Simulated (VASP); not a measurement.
Crystal: LiTbBr3.

```
Li Tb Br
1.0
     5.05317    0.00000    0.00000
     0.00000    5.05317    0.00000
     0.00000    0.00000    5.04576
Li Tb Br
1 1 3
Direct
  0.50000 0.50000 0.48507
  0.00000 0.00000 0.99676
  0.50000 0.00000 0.48536
  0.50000 0.50000 0.98504
  0.00000 0.50000 0.48536
```

The cell was generated, and may not be a known phase.

- Program: VASP 6.6.1
- Task: relaxation of cell and atoms
- Functional: PBE
- Potentials or basis: VASP PAW PBE potentials, release 64 (Li_sv, Tb_3, Br), 4f in core
- Cutoff: 750 eV
- k mesh: 8 × 8 × 8
- Occupations: gaussian, width 0.1 eV
- Spin: no spin polarisation

At the start: pressure -1.4 GPa; volume 25.77 Å³/atom.

**Question.** How do energy, volume and symmetry change on relaxing?

**Answer.** Over 41 steps the energy falls by 178.1 meV/atom and the volume is 28.90 Å³/atom (+12.2 %); space group P4mm (No. 99, to 0.1 Å) before and after.

The path:
```
step  energy change (eV)  largest force (eV/Å)  pressure (GPa)  volume (Å³)
   1              0.0000                0.1403           -1.45       128.84
   3             -0.0301                0.1676            0.05       122.74
   5             -0.0419                0.2892            0.11       122.63
   7             -0.1583                0.7252            0.62       122.11
   9             -0.2178                1.5152            9.21       120.04
  11             -0.5147                0.7055            5.79       120.57
  13             -0.5388                0.6379            4.69       120.78
  15             -0.5394                0.6402            4.73       120.79
  17             -0.5411                0.6499            4.88       120.85
  19             -0.5416                0.6572            5.01       120.89
  21             -0.5477                0.6522            4.94       121.08
  23             -0.5742                0.6297            4.67       121.94
  25             -0.6677                0.5453            3.64       125.41
  27             -0.8624                0.2842            0.53       139.95
  29             -0.8733                0.2264           -0.20       144.77
  31             -0.8805                0.1655           -0.06       144.59
  33             -0.8868                0.1032            0.25       144.20
  35             -0.8892                0.0364           -0.09       145.62
  37             -0.8903                0.0398            0.02       144.77
  39             -0.8904                0.0149           -0.04       144.77
  41             -0.8905                0.0078           -0.01       144.50
```

Final structure:
```
Li Tb Br
1.0
     5.16050    0.00000    0.00000
     0.00000    5.16050    0.00000
     0.00000    0.00000    5.42611
Li Tb Br
1 1 3
Direct
  0.50000 0.50000 0.48757
  0.00000 0.00000 0.17309
  0.50000 0.00000 0.41536
  0.50000 0.50000 0.94622
  0.00000 0.50000 0.41536
```

Caveat: an odd number of electrons without spin polarisation forces a metal; a magnetic or distorted state may lie lower; the run has no spin polarisation.

Run time: the PBE cell relaxation behind this (5 atoms in its input) took 82 min (wall time) on one MPI rank of Intel Xeon Platinum 8559C (Emerald Rapids). Command: `mpirun -np 1 vasp_std > vasp.out`. The host was shared with other jobs.
